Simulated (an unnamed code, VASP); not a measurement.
## InAs in VASP and in the unnamed code

POSCAR

```
InAs
1.0
    4.7312200000      0.0000000000      0.0000000000
   -2.3656100000      4.0973600000      0.0000000000
    0.0000000000      0.0000000000      2.9108900000
In As
1 1
Direct
    0.0000000000      0.0000000000      0.0000000000
    0.6666700000      0.3333300000      0.0000000000
```

Contents of INCAR.step1:

```
SYSTEM = InAs
  PREC = Accurate
  ENCUT = 520
  EDIFF = 1E-5
  ISMEAR = -1
  SIGMA = 0.05
  LREAL = .FALSE.
  LASPH = .TRUE.
  NELM = 60
  ALGO = Normal
  ISIF = 2
  LWAVE = .TRUE.
  LCHARG = .FALSE.
  NBANDS = 16
  GGA = PE
```

INCAR.step2

```
SYSTEM = InAs
  PREC = Accurate
  ENCUT = 520
  EDIFF = 1E-7
  ISMEAR = -1
  SIGMA = 0.05
  LREAL = .FALSE.
  LASPH = .TRUE.
  NELM = 60
  ALGO = Normal
  ISIF = 2
  LWAVE = .FALSE.
  LCHARG = .FALSE.
  GGA = PE
  LHFCALC = .TRUE.
  AEXX = 0.1
  HFSCREEN = 0.2
  PRECFOCK = Normal
  NBANDS = 16
  ISTART = 1
```

File KPOINTS:

```
Automatic mesh
0
G
  4 4 5
  0 0 0
```

input

```
crystal:
  lattice:
    - [4.73122, 0.0, 0.0]
    - [-2.36561, 4.09736, 0.0]
    - [0.0, 0.0, 2.91089]
  atoms:
    - { symbol: In, position: [0.0, 0.0, 0.0] }
    - { symbol: As, position: [0.66667, 0.33333, 0.0] }
hamiltonian:
  xc: { exchange: pbe, correlation: pbe, exx: { coeff: 0.1, omega: 0.2 } }
  pseudopotentials: { kind: paw }
kpoints:
  mp_grid: { grid: [4, 4, 5] }
scf:
  occupations: { method: fermi_dirac, width: 0.05 }
output:
  forces: true
  stress: true
  eigenvalues: true
```

Alike in both runs: task single point; functional PBE-based screened hybrid with a share of 0.1 of exact exchange and HFSCREEN = 0.2; k mesh 4 × 4 × 5; occupations fermi-dirac, width 0.05 eV; no spin polarisation.

```csv
,VASP,unnamed code
version,VASP 6.6.1,unnamed code
potentials or method,"VASP PAW PBE potentials, release 64 (In_d, As)",unnamed-code PAW
plane-wave cutoff (eV),520,420
valence electrons in the cell,18,28
```

```tsv
	VASP	unnamed code	unnamed code less VASP
gap on the k mesh at the Fermi level (eV)	none	none	-
pressure (GPa)	1.3	1.3	+0.04
traceless stress, the component that is largest in VASP (GPa)	-3.00	-3.02	-0.018
```

VASP's potentials were made for PBE, not for PBE-based screened hybrid. A gap of «none» marks a metal or a gap that the smearing closes. VASP's potentials hold 18 valence electrons a cell and the unnamed code's 28, so a difference there can come from the potentials and not from the codes.

The k mesh is coarse, so the values compare programs but aren't converged.

Time and hardware:

- unnamed code: 15 s of wall time on 1 NVIDIA H100 GPU, with 2 threads of an AMD EPYC 7R13 (Zen 3).

Each time is that of a single run on a host shared with other jobs, which can slow it. A run may also have computed things that aren't shown. The unnamed code was a development build. These times show the scale of the cost.
